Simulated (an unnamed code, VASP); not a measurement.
## Two plane-wave programs on MgI2

The input POSCAR:

```
MgI2
1.0
    2.0274773836      1.1705646132      7.0377607660
   -2.0274773836      1.1705646132      7.0377607660
    0.0000000000     -2.3411292264      7.0377607660
Mg I
1 2
Direct
   -0.0000200682     -0.0000200682     -0.0000200682
    0.4200218872      0.4200218872      0.4200218872
    0.2466648478      0.2466648478      0.2466648478
```

The input INCAR.step1:

```
SYSTEM = MgI2
ALGO = Normal
EDIFF = 1E-4
ENCUT = 520
GGA = PE
ISMEAR = 0
LASPH = .TRUE.
LCHARG = .FALSE.
LREAL = .FALSE.
LWAVE = .TRUE.
NBANDS = 15
NELM = 100
PREC = Accurate
SIGMA = 0.01
```

INCAR.step2

```
SYSTEM = MgI2
ALGO = Normal
EDIFF = 1E-7
ENCUT = 520
ISIF = 2
ISMEAR = 0
ISTART = 1
LASPH = .TRUE.
LCHARG = .FALSE.
LMIXTAU = .TRUE.
LREAL = .FALSE.
LWAVE = .FALSE.
METAGGA = R2SCAN
NBANDS = 15
NELM = 100
PREC = Accurate
SIGMA = 0.01
```

File KPOINTS:

```
k-points
0
G
  8 8 8
  0 0 0
```

Input for the unnamed code:

```yaml
crystal:
  lattice:
    - [2.0274773836, 1.1705646132, 7.037760766]
    - [-2.0274773836, 1.1705646132, 7.037760766]
    - [0.0, -2.3411292264, 7.037760766]
  atoms:
    - { symbol: Mg, position: [-2.00682e-05, -2.00682e-05, -2.00682e-05] }
    - { symbol: I, position: [0.4200218872, 0.4200218872, 0.4200218872] }
    - { symbol: I, position: [0.2466648478, 0.2466648478, 0.2466648478] }
kpoints:
  mp_grid: { grid: [8, 8, 8] }
  band_path:
    path:
      - [0.0, 0.0, 0.0]
      - [-0.5, -0.5, -0.5]
      - [-0.5, -0.1840196437, -0.8159803563]
      - [-0.1840196437, 0.1840196437, -0.5]
      - [0.0, 0.0, -0.5]
      - [0.0, 0.3420098218, -0.3420098218]
      - [-0.3420098218, 0.0, -0.6579901782]
      - [-0.5, 0.0, -0.5]
    npoints: 1
hamiltonian:
  xc: r2scan
scf:
  occupations: { method: fixed }
  n_extra_bands: 4
output:
  forces: true
  stress: true
  eigenvalues: true
```

Change from the starting cell: uniaxial_z strain -3.0%.

Alike in both runs: task single point; functional r2SCAN; k mesh 8 × 8 × 8; no spin polarisation.

|  | VASP | unnamed code |
| --- | --- | --- |
| version | VASP 6.6.1 | unnamed code |
| potentials or method | VASP PAW PBE potentials, release 64 (Mg, I) | plane waves, PAW |
| plane-wave cutoff (eV) | 520 | 500 |
| occupations | gaussian, width 0.01 eV | fixed |
| valence electrons in the cell | 16 | 44 |

The unnamed code gave:

| Property | Result |
| --- | --- |
| gap on the k mesh at the Fermi level (eV) | 3.30 |
| pressure (GPa) | 1.1 |
| traceless stress, the component that is largest in VASP (GPa) | 0.55 |
| rms of the force components (eV/Å) | 0.015 |

Task: Which values does VASP return?

Result: gap on the k mesh at the Fermi level (eV): 3.27; pressure (GPa): 1.0; traceless stress, the component that is largest in VASP (GPa): 0.55; rms of the force components (eV/Å): 0.023.

VASP's potentials were made for PBE, not for r2SCAN. Atom by atom the forces differ by 0.008 eV/Å (rms over components). VASP's potentials hold 16 valence electrons a cell and the unnamed code's 44, so a difference there can come from the potentials and not from the codes.

Spin-orbit coupling is off throughout.
